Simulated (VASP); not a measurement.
# Cd3O (P4/mmm) in VASP: single point with PBE

Aim: the single point of Cd3O with PBE.

Everything below comes from runs of VASP 6.6.1. Logs are shortened: lines on timing, memory, paths and dates and some standing lists are left out, and cuts for length are marked.

### 1 The cell of the first run

It takes space group P4/mmm (No. 123, tetragonal). Conventional cell: a = 4.524 Å, b = 4.524 Å, c = 3.578 Å, α = 90.00°, β = 90.00°, γ = 90.00°. Within 3.8 Å of Cd (site symmetry 4/mmm) lie 10 Cd at 2.88 to 3.58 Å and 4 O at 3.20 Å. Cd (site symmetry mmm) has 10 Cd at 2.88 to 3.58 Å and 4 O at 2.88 Å within 3.8 Å. Within 3.8 Å of O (site symmetry 4/mmm) lie 12 Cd at 2.88 to 3.20 Å and 2 O at 3.58 Å.

The cell was generated, and may not be a known phase.

### 2 Single point, PBE

File INCAR:

```
SYSTEM = Cd3O
ALGO = Normal
EDIFF = 1E-6
ENCUT = 600
GGA = PE
GGA_COMPAT = .False.
ISIF = 2
ISMEAR = 0
LASPH = .True.
LCHARG = .False.
LREAL = .False.
LWAVE = .False.
NBANDS = 29
NELM = 120
PREC = Accurate
SIGMA = 0.2
```

File KPOINTS:

```
k-points
0
Gamma
  4 4 5
  0 0 0
```

File POSCAR:

```
Cd3O
1.0
    4.5244773268      0.0000000000      0.0000000000
    0.0000000000      4.5244773268      0.0000000000
    0.0000000000      0.0000000000      3.5783108750
Cd O
3 1
Direct
    0.0000000000      0.0000000000      0.5000000000
    0.0000000000      0.5000000000      0.0000000000
    0.5000000000      0.0000000000      0.0000000000
    0.5000000000      0.5000000000      0.5000000000
```

Potentials or basis: VASP PAW PBE potentials, release 64 (Cd, O).

The run is started by

```
$ cat potpaw_PBE.64/Cd/POTCAR potpaw_PBE.64/O/POTCAR > POTCAR
$ mpirun -np 1 vasp_std > vasp.out
```

OUTCAR:

```text
SYSTEM = Cd3O
   EDIFF = 1E-6
   ENCUT = 600
   GGA = PE
   ISIF = 2
   ISMEAR = 0
   LASPH = .True.
   LREAL = .False.
   NELM = 120
   PREC = Accurate

 ion  position               nearest neighbor table
   1  0.000  0.000  0.500-   2 2.88   3 2.88   2 2.88   3 2.88   2 2.88   2 2.88   3 2.88   3 2.88

   2  0.000  0.500  0.000-   1 2.88   1 2.88   1 2.88   1 2.88   3 3.20   3 3.20   3 3.20   3 3.20

   3  0.500  0.000  0.000-   1 2.88   1 2.88   1 2.88   1 2.88   2 3.20   2 3.20   2 3.20   2 3.20

   4  0.500  0.500  0.500-

  LATTYP: Found a simple tetragonal cell.
 ALAT       =     4.5244773268
 C/A-ratio  =     0.7908782864

  Lattice vectors:

 A1 = (   4.5244773268,   0.0000000000,   0.0000000000)
 A2 = (   0.0000000000,   4.5244773268,   0.0000000000)
 A3 = (   0.0000000000,   0.0000000000,   3.5783108750)

Analysis of symmetry for initial positions (statically):
=====================================================================
 Subroutine PRICEL returns:
 Original cell was already a primitive cell.

 Routine SETGRP: Setting up the symmetry group for a
 simple tetragonal supercell.

 Subroutine GETGRP returns: Found 16 space group operations
 (whereof 16 operations were pure point group operations)
 out of a pool of 16 trial point group operations.

The static configuration has the point symmetry D_4h.

Analysis of symmetry for dynamics (positions and initial velocities):
=====================================================================
 Subroutine PRICEL returns:
 Original cell was already a primitive cell.

 Routine SETGRP: Setting up the symmetry group for a
 simple tetragonal supercell.

 Subroutine GETGRP returns: Found 16 space group operations
 (whereof 16 operations were pure point group operations)
 out of a pool of 16 trial point group operations.

The dynamic configuration has the point symmetry D_4h.

 Subroutine INISYM returns: Found 16 space group operations
 (whereof 16 operations are pure point group operations),
 and found     1 'primitive' translations

----------------------------------------------------------------------------------------

                                     Primitive cell

[... 81 lines left out ...]
   ISPIN  =      1    spin polarized calculation?
   LNONCOLLINEAR =      F non collinear calculations
   LSORBIT =      F    spin-orbit coupling
   LASPH  =      T    aspherical Exc in radial PAW
   ENCUT  =  600.0 eV  44.10 Ry    6.64 a.u.   9.04  9.04  7.15*2*pi/ulx,y,z
   NELM   =    120;   NELMIN=  2; NELMDL= -5     # of ELM steps
   EDIFF  = 0.1E-05   stopping-criterion for ELM
   LREAL  =      F    real-space projection
   EDIFFG = 0.1E-04   stopping-criterion for IOM
   NSW    =      0    number of steps for IOM
   IBRION =     -1    ionic relax: 0-MD 1-quasi-New 2-CG
   NFREE  =      0    steps in history (QN), initial steepest desc. (CG)
   ISIF   =      2    stress and relaxation
   ISYM   =      2    0-nonsym 1-usesym 2-fastsym
   POTIM  = 0.5000    time-step for ionic-motion
   TEBEG  =    0.0;   TEEND  =   0.0 temperature during run
   PSTRESS=    0.0 pullay stress
   NELECT =      42.0000    total number of electrons
   NUPDOWN=      -1.0000    fix difference up-down
   EMIN   =  10.00;   EMAX   =-10.00  energy-range for DOS
   EFERMI =   0.00;   METHOD = LEGACY
   ISMEAR =     0;   SIGMA  =   0.20  broadening in eV -4-tet -1-fermi 0-gaus
   EFERMI_NEDOS =   21; number of points for ismear=-14 and -15
   IALGO  =     38    algorithm
   IMIX   =      4    mixing-type and parameters
     AMIX     =   0.40;   BMIX     =  1.00
     AMIX_MAG =   1.60;   BMIX_MAG =  1.00
  volume/ion in A,a.u.               =      18.31       123.58
  Fermi-wavevector in a.u.,A,eV,Ry     =   1.360044  2.570111 25.166964  1.849720
  Thomas-Fermi vector in A             =   2.486740
   LORBIT       =      0    0 simple, 1 ext, 2 COOP (PROOUT), +10 PAW based schemes
   GGA     = PE    functional components
   LHFCALC =     F    Hartree Fock is set to
   AEXX    =    0.0000 exact exchange contribution
   IVDW    =     0    specifies the selected vdW correction
   LEPSILON=     F    determine dielectric tensor
   LRPA    =     F    only Hartree local field effects (RPA)
 non-spin polarized calculation
 Gauss-broadening in eV      SIGMA  =   0.20
  energy-cutoff  :      600.00
  volume of cell :       73.25
 maximum number of plane-waves:      2456
   NGX = 19   NGY = 19   NGZ = 15

 number of electron      42.0000000 magnetization

 Free energy of the ion-electron system (eV)
  ---------------------------------------------------
  ext. energy  EPLUGINS =         0.00000000
  ---------------------------------------------------
  free energy    TOTEN  =        -6.94353317 eV

  energy without entropy =       -6.89566663  energy(sigma->0) =       -6.91959990

 E-fermi :   2.5088     XC(G=0): -11.0238

 val. band max:        2.4726283430   @ k =   0.5000   0.2500   0.4000
 cond. band min:       2.5619775359   @ k =   0.5000   0.0000   0.4000
 fundamental gap:      0.0893491929
 Fermi energy:         2.5088333815

 k-point     1 :       0.0000    0.0000    0.0000
  band No.  band energies     occupation
      1     -14.1057      2.00000
      2      -7.7438      2.00000
      3      -7.3890      2.00000
      4      -7.3890      2.00000
      5      -7.2111      2.00000
      6      -7.1852      2.00000
[... 565 lines left out ...]
     28      14.5214      0.00000
     29      15.4717      0.00000

------------------------ aborting loop because EDIFF is reached ----------------------------------------

  FORCE on cell =-STRESS in cart. coord.  units (eV):
  Direction    XX          YY          ZZ          XY          YZ          ZX
  --------------------------------------------------------------------------------------
  -------------------------------------------------------------------------------------
  Total        0.0791824      0.0791824      0.1824542      0.0000000      0.0000000      0.0000000
  in kB        1.7319054      1.7319054      3.9907049      0.0000000      0.0000000      0.0000000
  external PRESSURE =       2.4848386 kB  Pullay stress =       0.0000000 kB

 VOLUME and BASIS-vectors are now :
 -----------------------------------------------------------------------------
  energy-cutoff  :      600.00
  volume of cell :       73.25
      direct lattice vectors                 reciprocal lattice vectors
     4.524477327  0.000000000  0.000000000     0.221020005  0.000000000  0.000000000
     0.000000000  4.524477327  0.000000000     0.000000000  0.221020005  0.000000000
     0.000000000  0.000000000  3.578310875     0.000000000  0.000000000  0.279461465

 POSITION                                       TOTAL-FORCE (eV/Angst)
 -----------------------------------------------------------------------------------
      0.00000      0.00000      1.78916         0.000000      0.000000      0.000000
      0.00000      2.26224      0.00000         0.000000      0.000000      0.000000
      2.26224      0.00000      0.00000         0.000000      0.000000      0.000000
      2.26224      2.26224      1.78916         0.000000      0.000000      0.000000
 -----------------------------------------------------------------------------------
    total drift:                                0.000000      0.000000     -0.000000

  FREE ENERGIE OF THE ION-ELECTRON SYSTEM (eV)
  ---------------------------------------------------
  free  energy   TOTEN  =        -6.9435331742 eV

  energy  without entropy=       -6.8956666284  energy(sigma->0) =       -6.91959990
```

OSZICAR:

```text
N       E                     dE             d eps       ncg     rms          rms(c)
DAV:   1     0.377183002457E+03    0.37718E+03   -0.24573E+04  1044   0.164E+03
DAV:   2     0.790565419223E+01   -0.36928E+03   -0.35338E+03  1122   0.415E+02
DAV:   3    -0.106112767533E+02   -0.18517E+02   -0.18376E+02  1189   0.964E+01
DAV:   4    -0.107333203190E+02   -0.12204E+00   -0.12202E+00  1099   0.702E+00
DAV:   5    -0.107336509092E+02   -0.33059E-03   -0.33059E-03  1169   0.342E-01    0.113E+01
DAV:   6    -0.895472382886E+01    0.17789E+01   -0.52173E+01  1340   0.362E+01    0.157E+01
DAV:   7    -0.709222582185E+01    0.18625E+01   -0.17047E+01  1211   0.122E+01    0.394E+00
DAV:   8    -0.698884489548E+01    0.10338E+00   -0.19078E+00  1072   0.506E+00    0.294E+00
DAV:   9    -0.694429145162E+01    0.44553E-01   -0.22836E-01  1114   0.270E+00    0.347E-01
DAV:  10    -0.694340266654E+01    0.88879E-03   -0.16001E-02  1069   0.886E-01    0.169E-01
DAV:  11    -0.694355104056E+01   -0.14837E-03   -0.96729E-04  1154   0.141E-01    0.989E-02
DAV:  12    -0.694352997872E+01    0.21062E-04   -0.51252E-04  1097   0.969E-02    0.118E-02
DAV:  13    -0.694353400783E+01   -0.40291E-05   -0.28777E-05  1139   0.346E-02    0.104E-02
DAV:  14    -0.694353324638E+01    0.76145E-06   -0.12550E-05   868   0.121E-02    0.234E-03
DAV:  15    -0.694353317424E+01    0.72136E-07   -0.12992E-06   577   0.518E-03
   1 F= -.69435332E+01 E0= -.69195999E+01  d E =-.478665E-01
```

stdout:

```text
POSCAR found type information on POSCAR CdO
 POSCAR found :  2 types and       4 ions
 scaLAPACK will be used
 LDA part: xc-table for (Slater+PW92), standard interpolation
 POSCAR, INCAR and KPOINTS ok, starting setup
 FFT: planning ... GRIDC
 FFT: planning ... GRID_SOFT
 FFT: planning ... GRID
 WAVECAR not read
 entering main loop
```

It took 36 s on 1 thread of Intel Xeon 8481C, shared host; peak memory 0.2 GiB.

What came out:

```
Free energy            : -6.9435 eV
Pressure               : 0.2 GPa
Band gap on the k mesh : zero (bands 21 and 22 overlap by 1.39 eV)
```

Stress tensor (GPa, compression positive):
```
0.17 0.00 0.00
0.00 0.17 0.00
0.00 0.00 0.40
```

The gap in the log of VASP goes by the Fermi energy; the results here count the filled bands.